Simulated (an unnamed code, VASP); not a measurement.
## Two plane-wave programs on BaCu3

File INCAR:

```
SYSTEM = BaCu3
ALGO = Normal
EDIFF = 1E-6
ENCUT = 820
GGA = PS
GGA_COMPAT = .FALSE.
ISIF = 2
ISMEAR = 0
LASPH = .TRUE.
LCHARG = .TRUE.
LELF = .TRUE.
LREAL = .FALSE.
LVHAR = .TRUE.
LWAVE = .FALSE.
NBANDS = 42
NELM = 120
PREC = Accurate
SIGMA = 0.05
```

File KPOINTS:

```
k-points
0
G
  8 8 8
  0 0 0
```

The input POSCAR:

```
BaCu3
1.0
    4.3741598387      0.0000000000      0.0000000000
    0.0000000000      4.3741598387      0.0000000000
    0.0000000000      0.0000000000      4.3741598387
Ba Cu
1 3
Direct
    0.0000000000      0.0000000000      0.0000000000
    0.0000000000      0.5000000000      0.5000000000
    0.5000000000      0.5000000000      0.0000000000
    0.5000000000      0.0000000000      0.5000000000
```

Input for the unnamed code:

```yaml
crystal:
  lattice:
    - [4.3741598387, 0.0, 0.0]
    - [0.0, 4.3741598387, 0.0]
    - [0.0, 0.0, 4.3741598387]
  atoms:
    - { symbol: Ba, position: [0.0, 0.0, 0.0] }
    - { symbol: Cu, position: [0.0, 0.5, 0.5] }
    - { symbol: Cu, position: [0.5, 0.5, 0.0] }
    - { symbol: Cu, position: [0.5, 0.0, 0.5] }
basis:
  ecutwfc: 420
  ecutrho_ratio: 4
kpoints:
  mp_grid: { grid: [8, 8, 8] }
hamiltonian:
  xc: pbesol
scf:
  occupations: { method: gaussian, width: 0.05 }
output:
  forces: true
  stress: true
  eigenvalues: true
```

Alike in both runs: task single point; functional PBEsol; k mesh 8 × 8 × 8; occupations gaussian, width 0.05 eV; no spin polarisation.

|  | VASP | unnamed code |
| --- | --- | --- |
| version | VASP 6.6.1 | unnamed code |
| potentials or method | VASP PAW PBE potentials, release 64 (Ba_sv, Cu_sv_GW) | scalar-relativistic, plane waves, PAW |
| plane-wave cutoff (eV) | 820 | 420 |
| valence electrons in the cell | 67 | 67 |

The unnamed code gave:

```
gap on the k mesh at the Fermi level (eV) : none
pressure (GPa)                            : -1.7
```

**Question.** What did VASP give for the same quantities?

**Answer.** gap on the k mesh at the Fermi level (eV): none; pressure (GPa): -1.3.

VASP's potentials were made for PBE, not for PBEsol. A gap of «none» marks a metal or a gap that the smearing closes. With one functional, cell and mesh, what is left measures potentials, basis and numerics.

Spin-orbit coupling is off throughout.
